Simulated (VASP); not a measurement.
# Y (P6_3/mmc) in VASP: single point with PBE

Aim: the single point of Y with PBE.

All numbers are computed with VASP 6.6.1; they aren't measurements. Logs are shortened: lines on timing, memory, paths and dates and some standing lists are left out, and cuts for length are marked.

## 1. The cell of the first run

Symmetry: P6_3/mmc, No. 194, hexagonal system. The conventional cell has a = 3.647 Å, b = 3.647 Å, c = 5.731 Å, α = 90.00°, β = 90.00°, γ = 120.00°. Y (site symmetry -6m2) has 12 Y at 3.56 to 3.65 Å within 4.7 Å.

## 2. Single point, PBE

The input, INCAR:

```
PREC     = Accurate       # precision mode
ENCUT    = 500            # plane-wave cutoff, eV
EDIFF    = 1E-6           # SCF threshold, eV
ISMEAR   = 1              # smearing method
SIGMA    = 0.1            # smearing width, eV
LREAL    = F              # projectors in reciprocal space
LASPH    = T              # aspherical terms in the spheres
NELM     = 120            # most SCF steps
ALGO     = Normal         # electronic algorithm
ISIF     = 2              # what is computed and relaxed
LWAVE    = F              # write WAVECAR
LCHARG   = F              # write CHGCAR
GGA      = PE             # functional
NBANDS   = 18             # bands
GGA_COMPAT= F
```

The input, KPOINTS:

```
Automatic mesh
0
Gamma
  16 16 9
```

The input, POSCAR:

```
Y
1.0
    3.6474000000      0.0000000000      0.0000000000
   -1.8237000000      3.1587410578      0.0000000000
    0.0000000000      0.0000000000      5.7306000000
Y
2
Direct
    0.6666666667      0.3333333333      0.7500000000
    0.3333333333      0.6666666667      0.2500000000
```

Potentials or basis: VASP PAW PBE potentials, release 64 (Y_sv).

The run is started by

```sh
> cat potpaw_PBE.64/Y_sv/POTCAR > POTCAR
> mpirun -np 1 vasp_std > vasp.out
```

OUTCAR:

```text
PREC = Accurate
   ENCUT = 500
   EDIFF = 1E-6
   ISMEAR = 1
   LREAL = F
   LASPH = T
   NELM = 120
   ISIF = 2
   GGA = PE

 ion  position               nearest neighbor table
   1  0.667  0.333  0.750-   2 3.56   2 3.56   2 3.56   2 3.56   2 3.56   2 3.56
   2  0.333  0.667  0.250-   1 3.56   1 3.56   1 3.56   1 3.56   1 3.56   1 3.56

  LATTYP: Found a hexagonal cell.
 ALAT       =     3.6474000000
 C/A-ratio  =     1.5711465702

  Lattice vectors:

 A1 = (   3.6474000000,   0.0000000000,   0.0000000000)
 A2 = (  -1.8237000000,   3.1587410578,   0.0000000000)
 A3 = (   0.0000000000,   0.0000000000,   5.7306000000)

Analysis of symmetry for initial positions (statically):
=====================================================================
 Subroutine PRICEL returns:
 Original cell was already a primitive cell.

 Routine SETGRP: Setting up the symmetry group for a
 hexagonal supercell.

 Subroutine GETGRP returns: Found 24 space group operations
 (whereof 12 operations were pure point group operations)
 out of a pool of 24 trial point group operations.

The static configuration has the point symmetry D_3d.
 The point group associated with its full space group is D_6h.

Analysis of symmetry for dynamics (positions and initial velocities):
=====================================================================
 Subroutine PRICEL returns:
 Original cell was already a primitive cell.

 Routine SETGRP: Setting up the symmetry group for a
 hexagonal supercell.

 Subroutine GETGRP returns: Found 24 space group operations
 (whereof 12 operations were pure point group operations)
 out of a pool of 24 trial point group operations.

The dynamic configuration has the point symmetry D_3d.
 The point group associated with its full space group is D_6h.

 Subroutine INISYM returns: Found 24 space group operations
 (whereof 12 operations are pure point group operations),
 and found     1 'primitive' translations

----------------------------------------------------------------------------------------

                                     Primitive cell

  volume of cell :      66.0233

  direct lattice vectors                    reciprocal lattice vectors
     3.647400000  0.000000000  0.000000000     0.274167900  0.158290911  0.000000000
    -1.823700000  3.158741058  0.000000000     0.000000000  0.316581822  0.000000000
     0.000000000  0.000000000  5.730600000     0.000000000  0.000000000  0.174501797

  length of vectors
     3.647400000  3.647400000  5.730600000     0.316581822  0.316581822  0.174501797

  position of ions in fractional coordinates (direct lattice)
     0.666666667  0.333333333  0.750000000
     0.333333333  0.666666667  0.250000000

  ion indices of the primitive-cell ions
   primitive index   ion index
                 1           1
                 2           2

----------------------------------------------------------------------------------------

 KPOINTS: Automatic mesh

Automatic generation of k-mesh.
 Grid dimensions read from file:
 generate k-points for:   16   16    9

 Generating k-lattice:

  Cartesian coordinates                     Fractional coordinates (reciprocal lattice)
     0.017135494  0.009893182  0.000000000     0.062500000 -0.000000000  0.000000000
     0.000000000  0.019786364  0.000000000     0.000000000  0.062500000  0.000000000
     0.000000000  0.000000000  0.019389089     0.000000000  0.000000000  0.111111111

  Length of vectors
     0.019786364  0.019786364  0.019389089

  Shift w.r.t. Gamma in fractional coordinates (k-lattice)
     0.000000000  0.000000000  0.000000000

 Subroutine IBZKPT returns following result:
 ===========================================

 Found    150 irreducible k-points:

 Following reciprocal coordinates:
            Coordinates               Weight
  0.000000  0.000000  0.000000      1.000000
  0.062500  0.000000  0.000000      6.000000
  0.125000  0.000000  0.000000      6.000000
  0.187500  0.000000  0.000000      6.000000
  0.250000  0.000000  0.000000      6.000000
  0.312500 -0.000000  0.000000      6.000000
[... 16 lines left out ...]
  0.187500  0.187500  0.000000      6.000000
  0.250000  0.187500  0.000000     12.000000
 [... further k-points ...]
   k-points           NKPTS =    150   k-points in BZ     NKDIM =    150   number of bands    NBANDS=     18
   number of dos      NEDOS =    301   number of ions     NIONS =      2
   total plane-waves  NPLWV =  32928
   dimension x,y,z NGX =    28 NGY =   28 NGZ =   42
   dimension x,y,z NGXF=    56 NGYF=   56 NGZF=   84
   ions per type =               2
   NGX,Y,Z   is equivalent  to a cutoff of  12.76, 12.76, 12.18 a.u.
   NGXF,Y,Z  is equivalent  to a cutoff of  25.52, 25.52, 24.37 a.u.
 SYSTEM =  unknown system
   PREC   = accura    normal or accurate (medium, high low for compatibility)
   ISTART =      0    job   : 0-new  1-cont  2-samecut
   ICHARG =      2    charge: 1-file 2-atom 10-const
   ISPIN  =      1    spin polarized calculation?
   LNONCOLLINEAR =      F non collinear calculations
   LSORBIT =      F    spin-orbit coupling
   LASPH  =      T    aspherical Exc in radial PAW
   ENCUT  =  500.0 eV  36.75 Ry    6.06 a.u.   6.65  6.65 10.45*2*pi/ulx,y,z
   NELM   =    120;   NELMIN=  2; NELMDL= -5     # of ELM steps
   EDIFF  = 0.1E-05   stopping-criterion for ELM
   LREAL  =      F    real-space projection
   EDIFFG = 0.1E-04   stopping-criterion for IOM
   NSW    =      0    number of steps for IOM
   IBRION =     -1    ionic relax: 0-MD 1-quasi-New 2-CG
   NFREE  =      0    steps in history (QN), initial steepest desc. (CG)
   ISIF   =      2    stress and relaxation
   ISYM   =      2    0-nonsym 1-usesym 2-fastsym
   POTIM  = 0.5000    time-step for ionic-motion
   TEBEG  =    0.0;   TEEND  =   0.0 temperature during run
   PSTRESS=    0.0 pullay stress
   NELECT =      22.0000    total number of electrons
   NUPDOWN=      -1.0000    fix difference up-down
   EMIN   =  10.00;   EMAX   =-10.00  energy-range for DOS
   EFERMI =   0.00;   METHOD = LEGACY
   ISMEAR =     1;   SIGMA  =   0.10  broadening in eV -4-tet -1-fermi 0-gaus
   EFERMI_NEDOS =   21; number of points for ismear=-14 and -15
   IALGO  =     38    algorithm
   IMIX   =      4    mixing-type and parameters
     AMIX     =   0.40;   BMIX     =  1.00
     AMIX_MAG =   1.60;   BMIX_MAG =  1.00
  volume/ion in A,a.u.               =      33.01       222.77
  Fermi-wavevector in a.u.,A,eV,Ry     =   1.134967  2.144777 17.526345  1.288150
  Thomas-Fermi vector in A             =   2.271671
   LORBIT       =      0    0 simple, 1 ext, 2 COOP (PROOUT), +10 PAW based schemes
   GGA     = PE    functional components
   LHFCALC =     F    Hartree Fock is set to
   AEXX    =    0.0000 exact exchange contribution
   IVDW    =     0    specifies the selected vdW correction
   LEPSILON=     F    determine dielectric tensor
   LRPA    =     F    only Hartree local field effects (RPA)
 non-spin polarized calculation
 Methfessel and Paxton  Order N= 1 SIGMA  =   0.10
  energy-cutoff  :      500.00
  volume of cell :       66.02
 maximum number of plane-waves:      1713
 NGX is ok and might be reduce to    28

 number of electron      21.9999999 magnetization

 Free energy of the ion-electron system (eV)
  ---------------------------------------------------
  ext. energy  EPLUGINS =         0.00000000
  ---------------------------------------------------
  free energy    TOTEN  =       -12.86378557 eV

  energy without entropy =      -12.86288029  energy(sigma->0) =      -12.86348381

 E-fermi :   2.9837     XC(G=0):  -9.4079

 val. band max:        2.9812124606   @ k =   0.4375   0.1250   0.3333
 cond. band min:       2.9872632054   @ k =   0.4375   0.0625   0.4444
 fundamental gap:      0.0060507448
 Fermi energy:         2.9836784064

 k-point     1 :       0.0000    0.0000    0.0000
  band No.  band energies     occupation
      1     -39.7284      2.00000
      2     -39.6572      2.00000
      3     -19.9931      2.00000
      4     -19.5302      2.00000
      5     -19.5302      2.00000
      6     -19.4431      2.00000
[... 10 lines left out ...]
     17       5.7596      0.00000
     18       5.7596      0.00000

 k-point     2 :       0.0625    0.0000    0.0000
  band No.  band energies     occupation
      1     -39.7265      2.00000
      2     -39.6565      2.00000
      3     -19.9863      2.00000
      4     -19.5441      2.00000
      5     -19.5349      2.00000
      6     -19.4578      2.00000
[... 10 lines left out ...]
     17       5.6422      0.00000
     18       5.6784      0.00000

 k-point     3 :       0.1250    0.0000    0.0000
  band No.  band energies     occupation
      1     -39.7210      2.00000
      2     -39.6546      2.00000
      3     -19.9663      2.00000
      4     -19.5839      2.00000
      5     -19.5483      2.00000
      6     -19.4993      2.00000
[... 10 lines left out ...]
     17       5.4756      0.00000
     18       5.6057      0.00000

 k-point     4 :       0.1875    0.0000    0.0000
  band No.  band energies     occupation
      1     -39.7126      2.00000
      2     -39.6520      2.00000
      3     -19.9347      2.00000
      4     -19.6436      2.00000
      5     -19.5676      2.00000
      6     -19.5597      2.00000
[... 375 lines left out ...]
      4     -19.7849      2.00000
      5     -19.7311      2.00000
      6     -19.6732      2.00000
[... 10 lines left out ...]
     17       7.9393      0.00000
     18       8.2491      0.00000

 k-point    23 :       0.1875    0.1875    0.0000
  band No.  band energies     occupation
      1     -39.6885      2.00000
      2     -39.6467      2.00000
      3     -19.8367      2.00000
      4     -19.7458      2.00000
      5     -19.7431      2.00000
      6     -19.6037      2.00000
[... 10 lines left out ...]
     17       6.7317      0.00000
     18       7.3783      0.00000

 k-point    24 :       0.2500    0.1875    0.0000
  band No.  band energies     occupation
      1     -39.6789      2.00000
      2     -39.6461      2.00000
      3     -19.8006      2.00000
      4     -19.7921      2.00000
      5     -19.7630      2.00000
      6     -19.6377      2.00000
[... 10 lines left out ...]
     17       7.2492      0.00000
     18       7.9714      0.00000

 [... further k-points ...]

------------------------ aborting loop because EDIFF is reached ----------------------------------------

  FORCE on cell =-STRESS in cart. coord.  units (eV):
  Direction    XX          YY          ZZ          XY          YZ          ZX
  --------------------------------------------------------------------------------------
  -------------------------------------------------------------------------------------
  Total       -0.0076460     -0.0076460     -0.3396826     -0.0000000      0.0000000      0.0000000
  in kB       -0.1855436     -0.1855436     -8.2430213     -0.0000000      0.0000000      0.0000000
  external PRESSURE =      -2.8713695 kB  Pullay stress =       0.0000000 kB

 VOLUME and BASIS-vectors are now :
 -----------------------------------------------------------------------------
  energy-cutoff  :      500.00
  volume of cell :       66.02
      direct lattice vectors                 reciprocal lattice vectors
     3.647400000  0.000000000  0.000000000     0.274167900  0.158290911  0.000000000
    -1.823700000  3.158741058  0.000000000     0.000000000  0.316581822  0.000000000
     0.000000000  0.000000000  5.730600000     0.000000000  0.000000000  0.174501797

 POSITION                                       TOTAL-FORCE (eV/Angst)
 -----------------------------------------------------------------------------------
      1.82370      1.05291      4.29795         0.000000      0.000000      0.000000
     -0.00000      2.10583      1.43265        -0.000000     -0.000000      0.000000
 -----------------------------------------------------------------------------------
    total drift:                               -0.000000      0.000000     -0.000000

  FREE ENERGIE OF THE ION-ELECTRON SYSTEM (eV)
  ---------------------------------------------------
  free  energy   TOTEN  =       -12.8637855735 eV

  energy  without entropy=      -12.8628802950  energy(sigma->0) =      -12.86348381
```

Wall time 99 s (1 thread of Intel Xeon 8481C, shared host); peak memory 0.3 GiB.

Results:

- Free energy: -12.8638 eV
- Pressure: -0.3 GPa
- Band gap on the k mesh: zero (bands 11 and 12 overlap by 1.32 eV)

Stress tensor (GPa, compression positive):
```
-0.02  0.00  0.00
 0.00 -0.02  0.00
 0.00  0.00 -0.82
```

Levels at points of the mesh, in eV from the Fermi level:
```csv
k point,band 8,band 9,band 10,band 11,band 12,band 13,band 14,band 15
"(0.00, 0.00, 0.00)",-22.39,-4.69,-1.86,0.85,1.74,1.74,2.03,2.34
"(0.50, 0.00, 0.00)",-22.48,-1.68,-1.18,-0.81,-0.12,1.38,1.47,2.04
```
